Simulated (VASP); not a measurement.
# ZnSnSb2 (P-4m2) in VASP: a series of runs

ZnSnSb2 is run at these levels: LDA; tasks: single point.

All numbers are computed with VASP 6.6.1; they aren't measurements. Logs are shortened: lines on timing, memory, paths and dates and some standing lists are left out, and cuts for length are marked.

## Step 1: The cell of the first run

Symmetry: P-4m2, No. 115, tetragonal system. Conventional cell: a = 4.486 Å, b = 4.486 Å, c = 6.276 Å, α = 90.00°, β = 90.00°, γ = 90.00°. Zn (site symmetry -4m2) has 4 Sb at 2.64 Å within 3.5 Å. Within 3.7 Å of Sn (site symmetry -4m2) lie 4 Sb at 2.84 Å. Within 3.5 Å of Sb (site symmetry 2mm) lie 2 Zn at 2.64 Å and 2 Sn at 2.84 Å.

## Step 2: Single point, LDA

Contents of INCAR:

```
SYSTEM = ZnSnSb2
ALGO = Normal
EDIFF = 1E-6
ENCUT = 500
GGA_COMPAT = .FALSE.
ISIF = 2
ISMEAR = -1
LASPH = .TRUE.
LCHARG = .FALSE.
LREAL = .FALSE.
LWAVE = .FALSE.
NBANDS = 26
NELM = 120
PREC = Accurate
SIGMA = 0.1
```

Contents of KPOINTS:

```
k-points
0
G
  5 5 4
  0 0 0
```

Contents of POSCAR:

```
ZnSnSb2
1.0
    4.4856400000      0.0000000000      0.0000000000
    0.0000000000      4.4856400000      0.0000000000
    0.0000000000      0.0000000000      6.2755400000
Zn Sn Sb
1 1 2
Direct
    0.0000000000      0.0000000000      0.0000000000
    0.5000000000      0.5000000000      0.5000000000
    0.0000000000      0.5000000000      0.2224000000
    0.5000000000      0.0000000000      0.7776000000
```

Potentials or basis: VASP PAW LDA potentials, release 64 (Zn, Sn_d, Sb).

On the command line:

```
$ cat potpaw_LDA.64/Zn/POTCAR potpaw_LDA.64/Sn_d/POTCAR potpaw_LDA.64/Sb/POTCAR > POTCAR
$ mpirun -np 1 vasp_std > vasp.out
```

OUTCAR:

```text
SYSTEM = ZnSnSb2
   EDIFF = 1E-6
   ENCUT = 500
   ISIF = 2
   ISMEAR = -1
   LASPH = .TRUE.
   LREAL = .FALSE.
   NELM = 120
   PREC = Accurate

 ion  position               nearest neighbor table
   1  0.000  0.000  0.000-   3 2.64   4 2.64   3 2.64   4 2.64
   2  0.500  0.500  0.500-   3 2.84   4 2.84   4 2.84   3 2.84
   3  0.000  0.500  0.222-   1 2.64   1 2.64   2 2.84   2 2.84
   4  0.500  0.000  0.778-   1 2.64   1 2.64   2 2.84   2 2.84

  LATTYP: Found a simple tetragonal cell.
 ALAT       =     4.4856400000
 C/A-ratio  =     1.3990289011

  Lattice vectors:

 A1 = (   4.4856400000,   0.0000000000,   0.0000000000)
 A2 = (   0.0000000000,   4.4856400000,   0.0000000000)
 A3 = (   0.0000000000,   0.0000000000,   6.2755400000)

Analysis of symmetry for initial positions (statically):
=====================================================================
 Subroutine PRICEL returns:
 Original cell was already a primitive cell.

 Routine SETGRP: Setting up the symmetry group for a
 simple tetragonal supercell.

 Subroutine GETGRP returns: Found  8 space group operations
 (whereof  8 operations were pure point group operations)
 out of a pool of 16 trial point group operations.

The static configuration has the point symmetry D_2d.

Analysis of symmetry for dynamics (positions and initial velocities):
=====================================================================
 Subroutine PRICEL returns:
 Original cell was already a primitive cell.

 Routine SETGRP: Setting up the symmetry group for a
 simple tetragonal supercell.

 Subroutine GETGRP returns: Found  8 space group operations
 (whereof  8 operations were pure point group operations)
 out of a pool of 16 trial point group operations.

The dynamic configuration has the point symmetry D_2d.

 Subroutine INISYM returns: Found  8 space group operations
 (whereof  8 operations are pure point group operations),
 and found     1 'primitive' translations

----------------------------------------------------------------------------------------

                                     Primitive cell

  volume of cell :     126.2699

  direct lattice vectors                    reciprocal lattice vectors
     4.485640000  0.000000000  0.000000000     0.222933628  0.000000000  0.000000000
     0.000000000  4.485640000  0.000000000     0.000000000  0.222933628  0.000000000
     0.000000000  0.000000000  6.275540000     0.000000000  0.000000000  0.159348837

  length of vectors
     4.485640000  4.485640000  6.275540000     0.222933628  0.222933628  0.159348837

  position of ions in fractional coordinates (direct lattice)
     0.000000000  0.000000000  0.000000000
     0.500000000  0.500000000  0.500000000
     0.000000000  0.500000000  0.222400000
     0.500000000  0.000000000  0.777600000

  ion indices of the primitive-cell ions
   primitive index   ion index
                 1           1
                 2           2
                 3           3
                 4           4

----------------------------------------------------------------------------------------

 KPOINTS: k-points

Automatic generation of k-mesh.
 Grid dimensions read from file:
 generate k-points for:    5    5    4

 Generating k-lattice:

  Cartesian coordinates                     Fractional coordinates (reciprocal lattice)
     0.044586726  0.000000000  0.000000000     0.200000000  0.000000000  0.000000000
     0.000000000  0.044586726  0.000000000     0.000000000  0.200000000  0.000000000
     0.000000000  0.000000000  0.039837209     0.000000000  0.000000000  0.250000000

  Length of vectors
     0.044586726  0.044586726  0.039837209

  Shift w.r.t. Gamma in fractional coordinates (k-lattice)
     0.000000000  0.000000000  0.000000000

 Subroutine IBZKPT returns following result:
 ===========================================

 Found     18 irreducible k-points:

 Following reciprocal coordinates:
            Coordinates               Weight
  0.000000  0.000000  0.000000      1.000000
  0.200000  0.000000  0.000000      4.000000
  0.400000  0.000000  0.000000      4.000000
  0.200000  0.200000  0.000000      4.000000
  0.400000  0.200000  0.000000      8.000000
  0.400000  0.400000  0.000000      4.000000
[... 10 lines left out ...]
  0.400000  0.200000  0.500000      8.000000
  0.400000  0.400000  0.500000      4.000000
   k-points           NKPTS =     18   k-points in BZ     NKDIM =     18   number of bands    NBANDS=     26
   number of dos      NEDOS =    301   number of ions     NIONS =      4
   total plane-waves  NPLWV =  62208
   dimension x,y,z NGX =    36 NGY =   36 NGZ =   48
   dimension x,y,z NGXF=    72 NGYF=   72 NGZF=   96
   ions per type =               1   1   2
   NGX,Y,Z   is equivalent  to a cutoff of  13.34, 13.34, 12.72 a.u.
   NGXF,Y,Z  is equivalent  to a cutoff of  26.68, 26.68, 25.43 a.u.
 SYSTEM =  ZnSnSb2
   PREC   = accura    normal or accurate (medium, high low for compatibility)
   ISTART =      0    job   : 0-new  1-cont  2-samecut
   ICHARG =      2    charge: 1-file 2-atom 10-const
   ISPIN  =      1    spin polarized calculation?
   LNONCOLLINEAR =      F non collinear calculations
   LSORBIT =      F    spin-orbit coupling
   LASPH  =      T    aspherical Exc in radial PAW
   ENCUT  =  500.0 eV  36.75 Ry    6.06 a.u.   8.18  8.18 11.44*2*pi/ulx,y,z
   NELM   =    120;   NELMIN=  2; NELMDL= -5     # of ELM steps
   EDIFF  = 0.1E-05   stopping-criterion for ELM
   LREAL  =      F    real-space projection
   EDIFFG = 0.1E-04   stopping-criterion for IOM
   NSW    =      0    number of steps for IOM
   IBRION =     -1    ionic relax: 0-MD 1-quasi-New 2-CG
   NFREE  =      0    steps in history (QN), initial steepest desc. (CG)
   ISIF   =      2    stress and relaxation
   ISYM   =      2    0-nonsym 1-usesym 2-fastsym
   POTIM  = 0.5000    time-step for ionic-motion
   TEBEG  =    0.0;   TEEND  =   0.0 temperature during run
   PSTRESS=    0.0 pullay stress
   NELECT =      36.0000    total number of electrons
   NUPDOWN=      -1.0000    fix difference up-down
   EMIN   =  10.00;   EMAX   =-10.00  energy-range for DOS
   EFERMI =   0.00;   METHOD = LEGACY
   ISMEAR =    -1;   SIGMA  =   0.10  broadening in eV -4-tet -1-fermi 0-gaus
   EFERMI_NEDOS =   21; number of points for ismear=-14 and -15
   IALGO  =     38    algorithm
   IMIX   =      4    mixing-type and parameters
     AMIX     =   0.40;   BMIX     =  1.00
     AMIX_MAG =   1.60;   BMIX_MAG =  1.00
  volume/ion in A,a.u.               =      31.57       213.03
  Fermi-wavevector in a.u.,A,eV,Ry     =   1.077480  2.036141 15.795848  1.160962
  Thomas-Fermi vector in A             =   2.213392
   LORBIT       =      0    0 simple, 1 ext, 2 COOP (PROOUT), +10 PAW based schemes
   GGA     = CA    functional components
   LHFCALC =     F    Hartree Fock is set to
   AEXX    =    0.0000 exact exchange contribution
   IVDW    =     0    specifies the selected vdW correction
   LEPSILON=     F    determine dielectric tensor
   LRPA    =     F    only Hartree local field effects (RPA)
 non-spin polarized calculation
  energy-cutoff  :      500.00
  volume of cell :      126.27
 maximum number of plane-waves:      3232
 NGX is ok and might be reduce to    36

 number of electron      36.0000014 magnetization

 Free energy of the ion-electron system (eV)
  ---------------------------------------------------
  ext. energy  EPLUGINS =         0.00000000
  ---------------------------------------------------
  free energy    TOTEN  =       -15.97777836 eV

  energy without entropy =      -15.96148420  energy(sigma->0) =      -15.96963128

 E-fermi :   4.4080     XC(G=0):  -9.1276

 val. band max:        4.3037924343   @ k =   0.2000   0.0000   0.0000
 cond. band min:       4.4734506351   @ k =   0.4000   0.0000   0.5000
 fundamental gap:      0.1696582008
 Fermi energy:         4.4079568587

 k-point     1 :       0.0000    0.0000    0.0000
  band No.  band energies     occupation
      1     -17.2314      2.00000
      2     -17.2262      2.00000
      3     -17.2262      2.00000
      4     -17.2033      2.00000
      5     -17.1894      2.00000
      6      -6.8129      2.00000
[... 18 lines left out ...]
     25       9.8953      0.00000
     26      12.3680      0.00000

 k-point     2 :       0.2000    0.0000    0.0000
  band No.  band energies     occupation
      1     -17.2314      2.00000
      2     -17.2260      2.00000
      3     -17.2256      2.00000
      4     -17.2026      2.00000
      5     -17.1902      2.00000
      6      -6.5850      2.00000
[... 18 lines left out ...]
     25      10.8795      0.00000
     26      11.3232      0.00000

 k-point     3 :       0.4000    0.0000    0.0000
  band No.  band energies     occupation
      1     -17.2342      2.00000
      2     -17.2258      2.00000
      3     -17.2224      2.00000
      4     -17.2010      2.00000
      5     -17.1914      2.00000
      6      -6.0063      2.00000
[... 18 lines left out ...]
     25      10.1049      0.00000
     26      10.2132      0.00000

 k-point     4 :       0.2000    0.2000    0.0000
  band No.  band energies     occupation
      1     -17.2313      2.00000
      2     -17.2290      2.00000
      3     -17.2219      2.00000
      4     -17.2020      2.00000
      5     -17.1910      2.00000
      6      -6.3565      2.00000
[... 18 lines left out ...]
     25       9.7535      0.00000
     26      10.0825      0.00000
[... 322 lines left out ...]
      1     -17.2314      2.00000
      2     -17.2291      2.00000
      3     -17.2219      2.00000
      4     -17.2019      2.00000
      5     -17.1910      2.00000
      6      -5.9383      2.00000
[... 18 lines left out ...]
     25       9.1552      0.00000
     26       9.8580      0.00000

 k-point    17 :       0.4000    0.2000    0.5000
  band No.  band energies     occupation
      1     -17.2341      2.00000
      2     -17.2296      2.00000
      3     -17.2177      2.00000
      4     -17.2006      2.00000
      5     -17.1923      2.00000
      6      -5.5656      2.00000
[... 18 lines left out ...]
     25      10.4685      0.00000
     26      10.9556      0.00000

 k-point    18 :       0.4000    0.4000    0.5000
  band No.  band energies     occupation
      1     -17.2339      2.00000
      2     -17.2336      2.00000
      3     -17.2122      2.00000
      4     -17.1999      2.00000
      5     -17.1937      2.00000
      6      -5.0659      2.00000
[... 18 lines left out ...]
     25       9.8147      0.00000
     26      10.6607      0.00000

------------------------ aborting loop because EDIFF is reached ----------------------------------------

  FORCE on cell =-STRESS in cart. coord.  units (eV):
  Direction    XX          YY          ZZ          XY          YZ          ZX
  --------------------------------------------------------------------------------------
  -------------------------------------------------------------------------------------
  Total       -1.5110541     -1.5110541     -1.6966179      0.0000000      0.0000000      0.0000000
  in kB      -19.1730258    -19.1730258    -21.5275547      0.0000000      0.0000000      0.0000000
  external PRESSURE =     -19.9578687 kB  Pullay stress =       0.0000000 kB

 VOLUME and BASIS-vectors are now :
 -----------------------------------------------------------------------------
  energy-cutoff  :      500.00
  volume of cell :      126.27
      direct lattice vectors                 reciprocal lattice vectors
     4.485640000  0.000000000  0.000000000     0.222933628  0.000000000  0.000000000
     0.000000000  4.485640000  0.000000000     0.000000000  0.222933628  0.000000000
     0.000000000  0.000000000  6.275540000     0.000000000  0.000000000  0.159348837

 POSITION                                       TOTAL-FORCE (eV/Angst)
 -----------------------------------------------------------------------------------
      0.00000      0.00000      0.00000         0.000000      0.000000      0.000000
      2.24282      2.24282      3.13777        -0.000000      0.000000      0.000000
      0.00000      2.24282      1.39568         0.000000      0.000000     -0.090651
      2.24282      0.00000      4.87986         0.000000      0.000000      0.090651
 -----------------------------------------------------------------------------------
    total drift:                                0.000000      0.000000      0.000000

  FREE ENERGIE OF THE ION-ELECTRON SYSTEM (eV)
  ---------------------------------------------------
  free  energy   TOTEN  =       -15.9777783617 eV

  energy  without entropy=      -15.9614842020  energy(sigma->0) =      -15.96963128
```

It took 49 s on 1 thread of Intel Xeon 8481C, shared host; peak memory 0.23 GiB.

Results:

```yaml
Free_energy: -15.9778 eV
Pressure: -2.0 GPa
Largest_force: 0.091 eV/Å
Band_gap_on_the_k_mesh: zero (filled and empty bands overlap)
```

Forces on the atoms (eV/Å):
```
Zn   0.000  0.000  0.000
Sn   0.000  0.000  0.000
Sb   0.000  0.000 -0.091
Sb   0.000  0.000  0.091
```

Stress tensor (GPa, compression positive):
```
-1.92  0.00  0.00
 0.00 -1.92  0.00
 0.00  0.00 -2.15
```

Caveat: semilocal functionals underestimate gaps, and a narrow one can read as zero; spin-orbit coupling is left out, which moves the levels of the heavy elements.

## Step 3: Single point, LDA

Contents of INCAR:

```
PREC = Accurate
ENCUT = 500
EDIFF = 1E-6
ISMEAR = -1
SIGMA = 0.1
LREAL = F
LASPH = T
NELM = 120
ALGO = Normal
ISIF = 2
LWAVE = F
LCHARG = F
GGA = CA
NBANDS = 26
GGA_COMPAT = F
```

Contents of KPOINTS:

```
Automatic mesh
0
Gamma
  3 3 2
```

POSCAR is that of step 2.

Potentials or basis: VASP PAW LDA potentials, release 64 (Zn, Sn_d, Sb).

On the command line:

```
$ cat potpaw_LDA.64/Zn/POTCAR potpaw_LDA.64/Sn_d/POTCAR potpaw_LDA.64/Sb/POTCAR > POTCAR
$ mpirun -np 1 vasp_std > vasp.out
```

It took 18 s on 1 thread of AMD EPYC (Zen 3), shared host; peak memory 0.17 GiB.

Results (log left out):

| Quantity | Value |
| --- | --- |
| Free energy | -15.7573 eV |
| Pressure | -1.4 GPa |
| Largest force | 0.121 eV/Å |
| Band gap on the k mesh | zero (filled and empty bands touch) |

Forces in eV/Å, atoms in the order of the input:
```
Zn   0.000  0.000  0.000
Sn   0.000  0.000  0.000
Sb   0.000  0.000 -0.121
Sb   0.000  0.000  0.121
```

Stress tensor (GPa, compression positive):
```
-0.55  0.00  0.00
 0.00 -0.55  0.00
 0.00  0.00 -2.97
```

Levels at points of the mesh, in eV from the Fermi level:
```csv
k point,band 16,band 17,band 18,band 19,band 20,band 21
"(0.00, 0.00, 0.00)",-0.52,-0.33,0.00,0.00,1.15,1.31
"(0.00, 0.00, 0.50)",-1.96,-1.39,-1.39,0.88,1.06,2.53
```

Caveat: the k points lie up to 0.50 Å⁻¹ apart; semilocal functionals underestimate gaps, and a narrow one can read as zero; spin-orbit coupling is left out, which moves the levels of the heavy elements.

The gap in the log of VASP goes by the Fermi energy; the results here count the filled bands.